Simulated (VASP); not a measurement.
A run of VASP 6.6.1:

The input INCAR:

```
PREC = Accurate
ENCUT = 600
EDIFF = 1E-6
ISMEAR = 0
SIGMA = 0.15
LREAL = F
LASPH = T
NELM = 120
ALGO = Normal
ISIF = 2
LWAVE = F
LCHARG = T
GGA = PE
LELF = T
LVHAR = T
NBANDS = 31
GGA_COMPAT = F
```

Contents of KPOINTS:

```
Automatic mesh
0
Gamma
  4 4 2
```

POSCAR

```
BeZn2Se3
1.0
    3.9351773525      0.0000000000      0.0000000000
   -1.9675886762      3.4079635556      0.0000000000
    0.0000000000      0.0000000000      9.6292114537
Be Zn Se
1 2 3
Direct
    0.0000000000      0.0000000000      0.0010653175
    0.3333333333      0.6666666667      0.3259604338
    0.6666666667      0.3333333333      0.6759542708
    0.0000000000      0.0000000000      0.2324152803
    0.6666666667      0.3333333333      0.9329787895
    0.3333333333      0.6666666667      0.5816259082
```

Potentials or basis: VASP PAW PBE potentials, release 64 (Be, Zn, Se).

The run is started by

```console
$ cat potpaw_PBE.64/Be/POTCAR potpaw_PBE.64/Zn/POTCAR potpaw_PBE.64/Se/POTCAR > POTCAR
$ mpirun -np 1 vasp_std > vasp.out
```

Hardware: 1 thread of Intel Xeon 8481C, with other jobs on the host.

Task: Estimate the wall time of this run.

Result: Wall time 56 s on 1 thread of Intel Xeon 8481C, with other jobs on the host, peak memory 0.28 GiB. Counts: scf iterations 15, k points 8.
